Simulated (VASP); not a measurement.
# PrSi2P2 (P1) in VASP: single point with PBE

Aim: the single point of PrSi2P2 with PBE.

Program: VASP 6.6.1. These are calculated values, not measurements. Logs are shortened: lines on timing, memory, paths and dates and some standing lists are left out, and cuts for length are marked.

## (1) The cell of the first run

The typed cell holds 5 atoms: a = 4.172 Å, b = 4.229 Å, c = 6.010 Å, α = 69.20°, β = 70.35°, γ = 90.31°.

## (2) Single point, PBE

File INCAR:

```
ALGO = Normal
EDIFF = 1E-6
ENCUT = 600
GGA = PE
GGA_COMPAT = False
ISIF = 2
ISMEAR = -1
LASPH = True
LCHARG = False
LMAXMIX = 6
LREAL = False
LWAVE = False
NBANDS = 24
NELM = 200
PREC = Accurate
SIGMA = 0.1
```

File KPOINTS:

```
Automatic mesh
0
Gamma
  5 5 4
  0.5 0 0
```

File POSCAR:

```
PrSi2P2
1.0
   -0.0113590000      4.1720770000      0.0214880000
    4.2290150000     -0.0113590000     -0.0125120000
    2.1244840000      2.0534710000     -5.2329900000
Si Pr P
2 1 2
Direct
    0.3658080000      0.3501030000      0.2635120000
    0.6080130000      0.6377590000      0.7534220000
    0.9403570000      0.9678070000      0.0045440000
    0.7743210000      0.2599550000      0.5145890000
    0.2744670000      0.7314050000      0.5276190000
```

Potentials or basis: VASP PAW PBE potentials, release 64 (Si, Pr, P).

Started as:

```console
$ cat potpaw_PBE.64/Si/POTCAR potpaw_PBE.64/Pr/POTCAR potpaw_PBE.64/P/POTCAR > POTCAR
$ mpirun -np 1 vasp_std > vasp.out
```

OUTCAR:

```text
EDIFF = 1E-6
   ENCUT = 600
   GGA = PE
   ISIF = 2
   ISMEAR = -1
   LASPH = True
   LREAL = False
   NELM = 200
   PREC = Accurate

 ion  position               nearest neighbor table
   1  0.366  0.350  0.264-   4 2.36   5 2.48   4 2.58   5 2.59   2 2.67   3 3.09   3 3.18
   2  0.608  0.638  0.753-   5 2.20   4 2.46   4 2.47   5 2.61   1 2.67   3 3.01   3 3.26   3 3.27

   3  0.940  0.968  0.005-   2 3.01   4 3.08   1 3.09   1 3.18   5 3.23   5 3.24   2 3.26   2 3.27

   4  0.774  0.260  0.515-   1 2.36   2 2.46   2 2.47   1 2.58   5 2.89   5 2.92   3 3.08
   5  0.274  0.731  0.528-   2 2.20   1 2.48   1 2.59   2 2.61   4 2.89   4 2.92   3 3.23   3 3.24

  LATTYP: Found a triclinic cell.
 ALAT       =     4.2290487639
 B/A-ratio  =     2.0001098912
 C/A-ratio  =     2.4359858802
 COS(alpha) =     0.0006876036
 COS(beta)  =     0.6155031771
 COS(gamma) =     0.7476050375

  Lattice vectors:

 A1 = (  -4.2290150000,   0.0113590000,   0.0125120000)
 A2 = (  -6.3335460000,   2.0761890000,  -5.2079660000)
 A3 = (  -6.3421400000,  -6.2141890000,   5.2240140000)

Analysis of symmetry for initial positions (statically):
=====================================================================
 Subroutine PRICEL returns:
 Original cell was already a primitive cell.

 Routine SETGRP: Setting up the symmetry group for a
 triclinic supercell.

 Subroutine GETGRP returns: Found  1 space group operations
 (whereof  1 operations were pure point group operations)
 out of a pool of  2 trial point group operations.

The static configuration has the point symmetry C_1 .

Analysis of symmetry for dynamics (positions and initial velocities):
=====================================================================
 Subroutine PRICEL returns:
 Original cell was already a primitive cell.

 Routine SETGRP: Setting up the symmetry group for a
 triclinic supercell.

 Subroutine GETGRP returns: Found  1 space group operations
 (whereof  1 operations were pure point group operations)
 out of a pool of  2 trial point group operations.

The dynamic configuration has the point symmetry C_1 .

 Subroutine INISYM returns: Found  1 space group operations
 (whereof  1 operations are pure point group operations),
 and found     1 'primitive' translations

----------------------------------------------------------------------------------------

                                     Primitive cell

  volume of cell :      92.4050

  direct lattice vectors                    reciprocal lattice vectors
    -0.011359000  4.172077000  0.021488000     0.000921320  0.239205898  0.094240521
     4.229015000 -0.011359000 -0.012512000     0.236746620  0.000149241  0.096172718
     2.124484000  2.053471000 -5.232990000    -0.000562274  0.000981884 -0.190938311

  length of vectors
     4.172147799  4.229048764  6.009522423     0.257102288  0.255535078  0.190941664

  position of ions in fractional coordinates (direct lattice)
     0.365808000  0.350103000  0.263512000
     0.608013000  0.637759000  0.753422000
     0.940357000  0.967807000  0.004544000
     0.774321000  0.259955000  0.514589000
     0.274467000  0.731405000  0.527619000

  ion indices of the primitive-cell ions
   primitive index   ion index
                 1           1
                 2           2
                 3           3
                 4           4
                 5           5

----------------------------------------------------------------------------------------

 KPOINTS: Automatic mesh

Automatic generation of k-mesh.
 Grid dimensions read from file:
 generate k-points for:    5    5    4

 Generating k-lattice:

  Cartesian coordinates                     Fractional coordinates (reciprocal lattice)
     0.000184264  0.047841180  0.018848104     0.200000000 -0.000000000 -0.000000000
     0.047349324  0.000029848  0.019234544     0.000000000  0.200000000 -0.000000000
    -0.000140569  0.000245471 -0.047734578     0.000000000  0.000000000  0.250000000

  Length of vectors
     0.051420458  0.051107016  0.047735416

  Shift w.r.t. Gamma in fractional coordinates (k-lattice)
     0.500000000  0.000000000  0.000000000

 Subroutine IBZKPT returns following result:
 ===========================================

 Found     51 irreducible k-points:

 Following reciprocal coordinates:
            Coordinates               Weight
  0.100000  0.000000 -0.000000      2.000000
  0.300000 -0.000000 -0.000000      2.000000
  0.500000 -0.000000 -0.000000      1.000000
  0.100000  0.200000  0.000000      2.000000
  0.300000  0.200000 -0.000000      2.000000
  0.500000  0.200000  0.000000      2.000000
[... 16 lines left out ...]
 -0.100000  0.200000  0.250000      2.000000
  0.100000  0.400000  0.250000      2.000000
 [... further k-points ...]
   k-points           NKPTS =     51   k-points in BZ     NKDIM =     51   number of bands    NBANDS=     24
   number of dos      NEDOS =    301   number of ions     NIONS =      5
   total plane-waves  NPLWV =  62208
   dimension x,y,z NGX =    36 NGY =   36 NGZ =   48
   dimension x,y,z NGXF=    72 NGYF=   72 NGZF=   96
   ions per type =               2   1   2
   NGX,Y,Z   is equivalent  to a cutoff of  14.34, 14.15, 13.28 a.u.
   NGXF,Y,Z  is equivalent  to a cutoff of  28.69, 28.30, 26.56 a.u.
 SYSTEM =  unknown system
   PREC   = accura    normal or accurate (medium, high low for compatibility)
   ISTART =      0    job   : 0-new  1-cont  2-samecut
   ICHARG =      2    charge: 1-file 2-atom 10-const
   ISPIN  =      1    spin polarized calculation?
   LNONCOLLINEAR =      F non collinear calculations
   LSORBIT =      F    spin-orbit coupling
   LASPH  =      T    aspherical Exc in radial PAW
   ENCUT  =  600.0 eV  44.10 Ry    6.64 a.u.   8.33  8.45 12.00*2*pi/ulx,y,z
   NELM   =    200;   NELMIN=  2; NELMDL= -5     # of ELM steps
   EDIFF  = 0.1E-05   stopping-criterion for ELM
   LREAL  =      F    real-space projection
   EDIFFG = 0.1E-04   stopping-criterion for IOM
   NSW    =      0    number of steps for IOM
   IBRION =     -1    ionic relax: 0-MD 1-quasi-New 2-CG
   NFREE  =      0    steps in history (QN), initial steepest desc. (CG)
   ISIF   =      2    stress and relaxation
   ISYM   =      2    0-nonsym 1-usesym 2-fastsym
   POTIM  = 0.5000    time-step for ionic-motion
   TEBEG  =    0.0;   TEEND  =   0.0 temperature during run
   PSTRESS=    0.0 pullay stress
   NELECT =      31.0000    total number of electrons
   NUPDOWN=      -1.0000    fix difference up-down
   EMIN   =  10.00;   EMAX   =-10.00  energy-range for DOS
   EFERMI =   0.00;   METHOD = LEGACY
   ISMEAR =    -1;   SIGMA  =   0.10  broadening in eV -4-tet -1-fermi 0-gaus
   EFERMI_NEDOS =   21; number of points for ismear=-14 and -15
   IALGO  =     38    algorithm
   IMIX   =      4    mixing-type and parameters
     AMIX     =   0.40;   BMIX     =  1.00
     AMIX_MAG =   1.60;   BMIX_MAG =  1.00
  volume/ion in A,a.u.               =      18.48       124.72
  Fermi-wavevector in a.u.,A,eV,Ry     =   1.137532  2.149624 17.605655  1.293979
  Thomas-Fermi vector in A             =   2.274237
   LORBIT       =      0    0 simple, 1 ext, 2 COOP (PROOUT), +10 PAW based schemes
   GGA     = PE    functional components
   LHFCALC =     F    Hartree Fock is set to
   AEXX    =    0.0000 exact exchange contribution
   IVDW    =     0    specifies the selected vdW correction
   LEPSILON=     F    determine dielectric tensor
   LRPA    =     F    only Hartree local field effects (RPA)
 non-spin polarized calculation
  energy-cutoff  :      600.00
  volume of cell :       92.40
 maximum number of plane-waves:      3104
 NGX is ok and might be reduce to    36

 number of electron      30.9999999 magnetization

 Free energy of the ion-electron system (eV)
  ---------------------------------------------------
  ext. energy  EPLUGINS =         0.00000000
  ---------------------------------------------------
  free energy    TOTEN  =       -27.25767598 eV

  energy without entropy =      -26.82735366  energy(sigma->0) =      -27.04251482

 E-fermi :   8.5146     XC(G=0): -10.7762

 val. band max:        8.5131198913   @ k =   0.1000   0.2000   0.5000
 cond. band min:       8.5206543789   @ k =   0.3000   0.0000   0.2500
 fundamental gap:      0.0075344875
 Fermi energy:         8.5146149831

 k-point     1 :       0.1000    0.0000   -0.0000
  band No.  band energies     occupation
      1     -27.3598      2.00000
      2      -9.5547      2.00000
      3      -9.4288      2.00000
      4      -9.4054      2.00000
      5      -5.7738      2.00000
      6      -0.7408      2.00000
[... 16 lines left out ...]
     23       9.9722      0.00000
     24      10.7188      0.00000

 k-point     2 :       0.3000   -0.0000   -0.0000
  band No.  band energies     occupation
      1     -27.3528      2.00000
      2      -9.6051      2.00000
      3      -9.5447      2.00000
      4      -9.3935      2.00000
      5      -5.0602      2.00000
      6      -2.2744      2.00000
[... 16 lines left out ...]
     23       9.6997      0.00001
     24      10.2285      0.00000

 k-point     3 :       0.5000   -0.0000   -0.0000
  band No.  band energies     occupation
      1     -27.3485      2.00000
      2      -9.7047      2.00000
      3      -9.5398      2.00000
      4      -9.3832      2.00000
      5      -3.9879      2.00000
      6      -3.6938      2.00000
[... 16 lines left out ...]
     23      10.5936      0.00000
     24      10.9228      0.00000

 k-point     4 :       0.1000    0.2000    0.0000
  band No.  band energies     occupation
      1     -27.3560      2.00000
      2      -9.5647      2.00000
      3      -9.5190      2.00000
      4      -9.4079      2.00000
      5      -5.3727      2.00000
      6      -1.6186      2.00000
[... 16 lines left out ...]
     23       9.7692      0.00001
     24      10.0174      0.00000

 k-point     5 :       0.3000    0.2000   -0.0000
  band No.  band energies     occupation
      1     -27.3492      2.00000
      2      -9.5896      2.00000
      3      -9.5452      2.00000
      4      -9.4841      2.00000
      5      -4.6923      2.00000
      6      -2.2287      2.00000
[... 16 lines left out ...]
     23       9.6408      0.00003
     24       9.8900      0.00000

 k-point     6 :       0.5000    0.2000    0.0000
  band No.  band energies     occupation
      1     -27.3450      2.00000
      2      -9.6776      2.00000
      3      -9.5244      2.00000
      4      -9.4701      2.00000
      5      -3.7734      2.00000
      6      -3.4452      2.00000
[... 16 lines left out ...]
     23       9.5778      0.00005
     24      10.5461      0.00000
[... 379 lines left out ...]
 k-point    21 :       0.5000    0.2000    0.2500
  band No.  band energies     occupation
      1     -27.3450      2.00000
      2      -9.6773      2.00000
      3      -9.5229      2.00000
      4      -9.4689      2.00000
      5      -3.7896      2.00000
      6      -3.4517      2.00000
[... 16 lines left out ...]
     23       9.5086      0.00010
     24      10.4540      0.00000

 k-point    22 :      -0.3000    0.2000    0.2500
  band No.  band energies     occupation
      1     -27.3492      2.00000
      2      -9.5870      2.00000
      3      -9.5546      2.00000
      4      -9.4833      2.00000
      5      -4.6691      2.00000
      6      -2.2275      2.00000
[... 16 lines left out ...]
     23       9.4881      0.00012
     24       9.9027      0.00000

 k-point    23 :      -0.1000    0.2000    0.2500
  band No.  band energies     occupation
      1     -27.3560      2.00000
      2      -9.5853      2.00000
      3      -9.5082      2.00000
      4      -9.4106      2.00000
      5      -5.3267      2.00000
      6      -1.6499      2.00000
[... 16 lines left out ...]
     23       9.6294      0.00003
     24       9.9729      0.00000

 k-point    24 :       0.1000    0.4000    0.2500
  band No.  band energies     occupation
      1     -27.3501      2.00000
      2      -9.6803      2.00000
      3      -9.5261      2.00000
      4      -9.3899      2.00000
      5      -4.5479      2.00000
      6      -3.1454      2.00000
[... 16 lines left out ...]
     23       9.6809      0.00002
     24      10.0636      0.00000

 [... further k-points ...]

------------------------ aborting loop because EDIFF is reached ----------------------------------------

  FORCE on cell =-STRESS in cart. coord.  units (eV):
  Direction    XX          YY          ZZ          XY          YZ          ZX
  --------------------------------------------------------------------------------------
  -------------------------------------------------------------------------------------
  Total        1.0414639      2.5036738     -6.7900759      0.1341857     -1.0076627     -0.2931905
  in kB       18.0575791     43.4103257   -117.7307527      2.3265997    -17.4715123     -5.0835277
  external PRESSURE =     -18.7542826 kB  Pullay stress =       0.0000000 kB

 VOLUME and BASIS-vectors are now :
 -----------------------------------------------------------------------------
  energy-cutoff  :      600.00
  volume of cell :       92.40
      direct lattice vectors                 reciprocal lattice vectors
    -0.011359000  4.172077000  0.021488000     0.000921320  0.239205898  0.094240521
     4.229015000 -0.011359000 -0.012512000     0.236746620  0.000149241  0.096172718
     2.124484000  2.053471000 -5.232990000    -0.000562274  0.000981884 -0.190938311

 POSITION                                       TOTAL-FORCE (eV/Angst)
 -----------------------------------------------------------------------------------
      2.03626      2.06332     -1.37548         0.083972      0.094452      0.070296
      4.29082      4.07656     -3.93756        -0.233649      1.026510     -0.595142
      4.09184      3.92158     -0.01568         0.014730     -0.138529     -0.041648
      2.18379      4.28427     -2.67945         0.083400     -0.043712      0.081085
      4.21092      2.22024     -2.76428         0.051547     -0.938722      0.485410
 -----------------------------------------------------------------------------------
    total drift:                               -0.000678     -0.001321      0.000722

  FREE ENERGIE OF THE ION-ELECTRON SYSTEM (eV)
  ---------------------------------------------------
  free  energy   TOTEN  =       -27.2576759803 eV

  energy  without entropy=      -26.8273536564  energy(sigma->0) =      -27.04251482
```

Wall time 4.9 min (1 thread of Intel Xeon 8481C, shared host); peak memory 0.34 GiB.

Results:

* Free energy: -27.2577 eV
* Pressure: -1.9 GPa
* Largest force: 1.209 eV/Å
* Band gap on the k mesh: zero (an odd number of electrons rules out a gap without spin polarisation)

Forces on the atoms (eV/Å):
```
Si   0.084  0.094  0.070
Si  -0.234  1.027 -0.595
Pr   0.015 -0.139 -0.042
P    0.083 -0.044  0.081
P    0.052 -0.939  0.485
```

Stress tensor (GPa, compression positive):
```
  1.81   0.23  -0.51
  0.23   4.34  -1.75
 -0.51  -1.75 -11.77
```

Caveat: the stress differs along the axes, from -12 to 4 GPa; spin-orbit coupling is left out, which moves the levels of the heavy elements; an odd number of electrons without spin polarisation forces a metal; a magnetic or distorted state may lie lower; semilocal functionals describe open f shells poorly, which spoils levels, moments and volumes. Spin polarisation is off, so any magnetic state and its effect on volume and gap are missing.
